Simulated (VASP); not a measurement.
# ZnGe2N4 (I422) in VASP: single point with PBE

Aim: the single point of ZnGe2N4 with PBE.

Everything below comes from runs of VASP 6.6.1. Logs are shortened: lines on timing, memory, paths and dates and some standing lists are left out, and cuts for length are marked.

## 1. The cell of the first run

The structure is tetragonal, space group I422 (No. 97). The conventional cell has a = 5.675 Å, b = 5.675 Å, c = 5.277 Å, α = 90.00°, β = 90.00°, γ = 90.00°. Within 3.3 Å of Zn (site symmetry 422) lie 8 N at 2.49 Å and 4 Ge at 2.84 Å. Within 2.5 Å of Ge (site symmetry 222) lie 4 N at 1.89 Å. N (site symmetry 2) has 2 Ge at 1.89 Å and 2 Zn at 2.49 Å within 2.5 Å.

The cell was generated, and may not be a known phase.

## 2. Single point, PBE

Input file INCAR:

```
  PREC = Accurate
  ENCUT = 600
  EDIFF = 1E-6
  ISMEAR = 0
  SIGMA = 0.2
  LREAL = F
  LASPH = T
  NELM = 120
  ALGO = Normal
  ISIF = 2
  LWAVE = F
  LCHARG = F
  GGA = PE
  NBANDS = 39
  GGA_COMPAT = F
```

Input file KPOINTS:

```
regular mesh
0
Gamma
  4 4 4
```

Input file POSCAR:

```
ZnGe2N4
1.0
   -2.8373638156      2.8373638156      2.6384992566
    2.8373638156     -2.8373638156      2.6384992566
    2.8373638156      2.8373638156     -2.6384992566
Zn Ge N
1 2 4
Direct
    0.0000000000      0.0000000000      0.0000000000
    0.0000000000      0.5000000000      0.5000000000
    0.5000000000      0.0000000000      0.5000000000
    0.0808224818      0.9191775182      0.5000000000
    0.5808224818      0.0808224818      0.1616449635
    0.9191775182      0.4191775182      0.8383550365
    0.4191775182      0.5808224818      0.5000000000
```

Potentials or basis: VASP PAW PBE potentials, release 64 (Zn, Ge_d, N).

The run is started by

```
$ cat potpaw_PBE.64/Zn/POTCAR potpaw_PBE.64/Ge_d/POTCAR potpaw_PBE.64/N/POTCAR > POTCAR
$ mpirun -np 1 vasp_std > vasp.out
```

OUTCAR:

```text
PREC = Accurate
   ENCUT = 600
   EDIFF = 1E-6
   ISMEAR = 0
   LREAL = F
   LASPH = T
   NELM = 120
   ISIF = 2
   GGA = PE

 ion  position               nearest neighbor table
   1  0.000  0.000  0.000-   2 2.84   3 2.84   2 2.84   3 2.84
   2  0.000  0.500  0.500-   4 1.89   7 1.89   5 1.89   6 1.89   3 2.64   3 2.64   1 2.84   1 2.84

   3  0.500  0.000  0.500-   4 1.89   7 1.89   6 1.89   5 1.89   2 2.64   2 2.64   1 2.84   1 2.84

   4  0.081  0.919  0.500-   2 1.89   3 1.89
   5  0.581  0.081  0.162-   2 1.89   3 1.89
   6  0.919  0.419  0.838-   3 1.89   2 1.89
   7  0.419  0.581  0.500-   2 1.89   3 1.89

  LATTYP: Found a body centered tetragonal cell.
 ALAT       =     5.6747276312
 C/A-ratio  =     0.9299122101

  Lattice vectors:

 A1 = (  -2.8373638156,   2.8373638156,   2.6384992566)
 A2 = (   2.8373638156,  -2.8373638156,   2.6384992566)
 A3 = (   2.8373638156,   2.8373638156,  -2.6384992566)

Analysis of symmetry for initial positions (statically):
=====================================================================
 Subroutine PRICEL returns:
 Original cell was already a primitive cell.

 Routine SETGRP: Setting up the symmetry group for a
 body centered tetragonal supercell.

 Subroutine GETGRP returns: Found  8 space group operations
 (whereof  8 operations were pure point group operations)
 out of a pool of 16 trial point group operations.

The static configuration has the point symmetry D_4 .

Analysis of symmetry for dynamics (positions and initial velocities):
=====================================================================
 Subroutine PRICEL returns:
 Original cell was already a primitive cell.

 Routine SETGRP: Setting up the symmetry group for a
 body centered tetragonal supercell.

 Subroutine GETGRP returns: Found  8 space group operations
 (whereof  8 operations were pure point group operations)
 out of a pool of 16 trial point group operations.

The dynamic configuration has the point symmetry D_4 .

 Subroutine INISYM returns: Found  8 space group operations
 (whereof  8 operations are pure point group operations),
 and found     1 'primitive' translations

----------------------------------------------------------------------------------------

                                     Primitive cell

  volume of cell :      84.9664

  direct lattice vectors                    reciprocal lattice vectors
    -2.837363816  2.837363816  2.638499257     0.000000000  0.176219911  0.189501664
[... 89 lines left out ...]
   NFREE  =      0    steps in history (QN), initial steepest desc. (CG)
   ISIF   =      2    stress and relaxation
   ISYM   =      2    0-nonsym 1-usesym 2-fastsym
   POTIM  = 0.5000    time-step for ionic-motion
   TEBEG  =    0.0;   TEEND  =   0.0 temperature during run
   PSTRESS=    0.0 pullay stress
   NELECT =      60.0000    total number of electrons
   NUPDOWN=      -1.0000    fix difference up-down
   EMIN   =  10.00;   EMAX   =-10.00  energy-range for DOS
   EFERMI =   0.00;   METHOD = LEGACY
   ISMEAR =     0;   SIGMA  =   0.20  broadening in eV -4-tet -1-fermi 0-gaus
   EFERMI_NEDOS =   21; number of points for ismear=-14 and -15
   IALGO  =     38    algorithm
   IMIX   =      4    mixing-type and parameters
     AMIX     =   0.40;   BMIX     =  1.00
     AMIX_MAG =   1.60;   BMIX_MAG =  1.00
  volume/ion in A,a.u.               =      12.14        81.91
  Fermi-wavevector in a.u.,A,eV,Ry     =   1.457839  2.754916 28.916389  2.125295
  Thomas-Fermi vector in A             =   2.574594
   LORBIT       =      0    0 simple, 1 ext, 2 COOP (PROOUT), +10 PAW based schemes
   GGA     = PE    functional components
   LHFCALC =     F    Hartree Fock is set to
   AEXX    =    0.0000 exact exchange contribution
   IVDW    =     0    specifies the selected vdW correction
   LEPSILON=     F    determine dielectric tensor
   LRPA    =     F    only Hartree local field effects (RPA)
 non-spin polarized calculation
 Gauss-broadening in eV      SIGMA  =   0.20
  energy-cutoff  :      600.00
  volume of cell :       84.97
 maximum number of plane-waves:      2863
 NGX is ok and might be reduce to    40
   NGX = 19   NGY = 19   NGZ = 19

 number of electron      59.9999984 magnetization

 Free energy of the ion-electron system (eV)
  ---------------------------------------------------
  ext. energy  EPLUGINS =         0.00000000
  ---------------------------------------------------
  free energy    TOTEN  =       -37.21620479 eV

  energy without entropy =      -37.15819958  energy(sigma->0) =      -37.18720219

 E-fermi :   3.7194     XC(G=0): -11.1110

 val. band max:        3.6670541448   @ k =   0.2500   0.2500   0.2500
 cond. band min:       3.7341976833   @ k =  -0.2500  -0.2500   0.2500
 fundamental gap:      0.0671435385
 Fermi energy:         3.7194273807

 k-point     1 :       0.0000    0.0000    0.0000
  band No.  band energies     occupation
      1     -20.3435      2.00000
      2     -20.3387      2.00000
      3     -20.3387      2.00000
      4     -20.2314      2.00000
      5     -20.1740      2.00000
      6     -20.1632      2.00000
[... 535 lines left out ...]
     38      11.4035      0.00000
     39      11.4035      0.00000

------------------------ aborting loop because EDIFF is reached ----------------------------------------

  FORCE on cell =-STRESS in cart. coord.  units (eV):
  Direction    XX          YY          ZZ          XY          YZ          ZX
  --------------------------------------------------------------------------------------
  -------------------------------------------------------------------------------------
  Total       -0.4628194     -0.4628194     -0.1406126      0.0000000      0.0000000     -0.0000000
  in kB       -8.7272034     -8.7272034     -2.6514765      0.0000000      0.0000000     -0.0000000
  external PRESSURE =      -6.7019611 kB  Pullay stress =       0.0000000 kB

 VOLUME and BASIS-vectors are now :
 -----------------------------------------------------------------------------
  energy-cutoff  :      600.00
  volume of cell :       84.97
      direct lattice vectors                 reciprocal lattice vectors
    -2.837363816  2.837363816  2.638499257     0.000000000  0.176219911  0.189501664
     2.837363816 -2.837363816  2.638499257     0.176219911  0.000000000  0.189501664
     2.837363816  2.837363816 -2.638499257     0.176219911  0.176219911  0.000000000

 POSITION                                       TOTAL-FORCE (eV/Angst)
 -----------------------------------------------------------------------------------
      0.00000      0.00000      0.00000         0.000000      0.000000      0.000000
      2.83736      0.00000      0.00000         0.000000      0.000000      0.000000
      0.00000      2.83736      0.00000         0.000000      0.000000      0.000000
      3.79740     -0.96004      1.31925        -0.009463      0.009463     -0.000000
     -0.96004      1.87733      1.31925         0.009463      0.009463      0.000000
      0.96004      3.79740      1.31925        -0.009463     -0.009463     -0.000000
      1.87733      0.96004      1.31925         0.009463     -0.009463      0.000000
 -----------------------------------------------------------------------------------
    total drift:                               -0.000000      0.000000      0.000000

  FREE ENERGIE OF THE ION-ELECTRON SYSTEM (eV)
  ---------------------------------------------------
  free  energy   TOTEN  =       -37.2162047907 eV

  energy  without entropy=      -37.1581995804  energy(sigma->0) =      -37.18720219
```

stdout:

```text
POSCAR found type information on POSCAR ZnGeN
 POSCAR found :  3 types and       7 ions
 scaLAPACK will be used
 LDA part: xc-table for (Slater+PW92), standard interpolation
 POSCAR, INCAR and KPOINTS ok, starting setup
 FFT: planning ... GRIDC
 FFT: planning ... GRID_SOFT
 FFT: planning ... GRID
 WAVECAR not read
 entering main loop
```

It took 91 s on 1 thread of Intel Xeon 8481C, shared host; peak memory 0.26 GiB.

What came out:

* Free energy: -37.2162 eV
* Pressure: -0.7 GPa
* Largest force: 0.013 eV/Å
* Band gap on the k mesh: zero (bands 30 and 31 overlap by 0.63 eV)

Forces in eV/Å, atoms in the order of the input:
```
Zn   0.000  0.000  0.000
Ge   0.000  0.000  0.000
Ge   0.000  0.000  0.000
N   -0.009  0.009  0.000
N    0.009  0.009  0.000
N   -0.009 -0.009  0.000
N    0.009 -0.009  0.000
```

Stress tensor (GPa, compression positive):
```
-0.87  0.00  0.00
 0.00 -0.87  0.00
 0.00  0.00 -0.27
```

Levels at points of the mesh, in eV from the Fermi level:
```tsv
k point	band 26	band 27	band 28	band 29	band 30	band 31	band 32	band 33	band 34	band 35
(0.00, 0.00, 0.00)	-3.36	-2.21	-1.14	0.27	0.35	0.35	0.86	4.78	5.92	8.07
(0.50, 0.00, 0.00)	-1.93	-1.86	-0.93	-0.83	-0.27	-0.25	3.15	4.99	5.00	6.76
(0.50, 0.50, 0.00)	-2.08	-1.84	-1.45	-0.43	-0.09	0.41	3.83	4.47	5.88	6.84
(0.50, 0.50, 0.50)	-2.02	-2.02	-1.99	-0.20	-0.20	0.58	4.79	5.94	5.94	6.45
```

Caveat: the k points lie up to 0.41 Å⁻¹ apart, too coarse for converged energies and pressures of a metal.

The gap in the log of VASP goes by the Fermi energy; the results here count the filled bands.